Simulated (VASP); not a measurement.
Crystal: Rb3Sr.

```
CELL_PARAMETERS angstrom
6.85000 0.00000 0.00000
0.00000 6.85000 0.00000
0.00000 0.00000 6.85000
ATOMIC_POSITIONS crystal
Sr 0.00000 0.00000 0.00000
Rb 0.00000 0.50000 0.50000
Rb 0.50000 0.00000 0.50000
Rb 0.50000 0.50000 0.00000
```

- Program: VASP 6.6.1
- Task: relaxation of cell and atoms
- Functional: revPBE
- Potentials or basis: VASP PAW PBE potentials, release 64 (Sr_sv, Rb_sv)
- Cutoff: 500 eV
- k mesh: 3 × 3 × 3
- Occupations: methfessel-paxton, width 0.1 eV
- Spin: no spin polarisation

At the start: pressure 0.3 GPa; volume 80.35 Å³/atom.

Where does the relaxation end?

Over 3 steps the energy falls by 6.3 meV/atom and the volume is 88.28 Å³/atom (+9.9 %); space group Pm-3m (No. 221, to 0.1 Å) before and after.

The path:
```tsv
step	energy change (eV)	largest force (eV/Å)	pressure (GPa)	volume (Å³)
1	0.0000	0.0000	0.33	321.42
2	-0.0133	0.0000	0.22	329.16
3	-0.0252	0.0000	-0.05	353.13
```

Final structure:
```xyz
4
Lattice="7.0682 0.0000 0.0000 0.0000 7.0682 0.0000 0.0000 0.0000 7.0682" Properties=species:S:1:pos:R:3 pbc="T T T"
Sr    0.0000    0.0000    0.0000
Rb    0.0000    3.5341    3.5341
Rb    3.5341    0.0000    3.5341
Rb    3.5341    3.5341    0.0000
```

Caveat: the PAW data sets were made with another functional, which shifts forces and pressure a little.

Time and hardware: the revPBE cell relaxation behind this (4 atoms in its input) took 1.8 min of wall time on one MPI rank of Intel Xeon 8481C. Launch command: `mpirun -np 1 vasp_std > vasp.out`. The host was shared with other jobs.
